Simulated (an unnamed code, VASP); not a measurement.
# One calculation of LaAl3, two programs

Contents of INCAR:

```
SYSTEM = LaAl3
  PREC = Accurate
  ENCUT = 500
  EDIFF = 1E-7
  ISMEAR = 0
  SIGMA = 0.1
  LREAL = .False.
  LASPH = .True.
  NELM = 200
  ALGO = Normal
  ISIF = 3
  LWAVE = .False.
  LCHARG = .False.
  GGA = PE
  IBRION = 2
  NSW = 100
  EDIFFG = -0.01
  GGA_COMPAT = .False.
  NELMIN = 4
  LMAXMIX = 6
```

Contents of KPOINTS:

```
Automatic mesh
0
Gamma
  12 12 12
  0 0 0
```

The input POSCAR:

```
LaAl3
1.0
    0.0000000000      3.5198851634      3.5198851634
    3.5198851634      0.0000000000      3.5198851634
    3.5198851634      3.5198851634      0.0000000000
La Al
1 3
Direct
    0.0000000000      0.0000000000      0.0000000000
    0.7500000000      0.7500000000      0.7500000000
    0.5000000000      0.5000000000      0.5000000000
    0.2500000000      0.2500000000      0.2500000000
```

Input for the unnamed code:

```yaml
crystal:
  lattice:
    - [0.0, 3.5198851634, 3.5198851634]
    - [3.5198851634, 0.0, 3.5198851634]
    - [3.5198851634, 3.5198851634, 0.0]
  atoms:
    - { symbol: La, position: [0.0, 0.0, 0.0] }
    - { symbol: Al, position: [0.75, 0.75, 0.75] }
    - { symbol: Al, position: [0.5, 0.5, 0.5] }
    - { symbol: Al, position: [0.25, 0.25, 0.25] }
basis:
  ecutwfc: 420
kpoints:
  mp_grid: { grid: [12, 12, 12] }
hamiltonian:
  xc: pbe
scf:
  occupations: { method: gaussian, width: 0.1 }
output:
  forces: true
  stress: true
  eigenvalues: true
  write_density: true
  write_potential: true
  elf: true
  volumetric_format: npy
relax:
  adjacent_minimum: "off"
  f_tol: 0.01
  max_steps: 80
  cell: { stress_tol: 0.05 }
```

Alike in both runs: task relaxation of cell and atoms; functional PBE; k mesh 12 × 12 × 12; occupations gaussian, width 0.1 eV; no spin polarisation.

|  | VASP | unnamed code |
| --- | --- | --- |
| version | VASP 6.6.1 | unnamed code |
| potentials or method | VASP PAW PBE potentials, release 64 (La, Al) | scalar-relativistic, plane waves, PAW |
| plane-wave cutoff (eV) | 500 | 420 |
| valence electrons in the cell | 20 | 20 |

VASP gave:

```
gap on the k mesh at the Fermi level, each at its own relaxed structure (eV)  : none
relaxed volume (Å³/atom)                                                      : 21.54
relaxed length of the cell vector where the two differ most in proportion (Å) : 4.958
```

Q: Which values does the unnamed code return?

A: gap on the k mesh at the Fermi level, each at its own relaxed structure (eV): none; relaxed volume (Å³/atom): 21.58; relaxed length of the cell vector where the two differ most in proportion (Å): 4.961.

A gap of «none» marks a metal or a gap that the smearing closes.

Neither program's run includes spin-orbit coupling.

How long it took:

|  | unnamed code | VASP |
| --- | --- | --- |
| wall time | 27 s | not given |
| run on | 1 thread | 1 core |
| processor | Arm Neoverse V2 | Intel Xeon 8481C |
| launch command | `dft run input.yaml --threads 1 --pin off --max-ram 2048MiB --backend cpu --events-out ev --progress --plain --runs-dir out` | `mpirun -np 1 vasp_std > vasp.out` |

Each run was timed once on a host shared with other jobs, which can slow it. The unnamed code's time covers its whole relaxation, of 4 steps. The unnamed code was a development build.
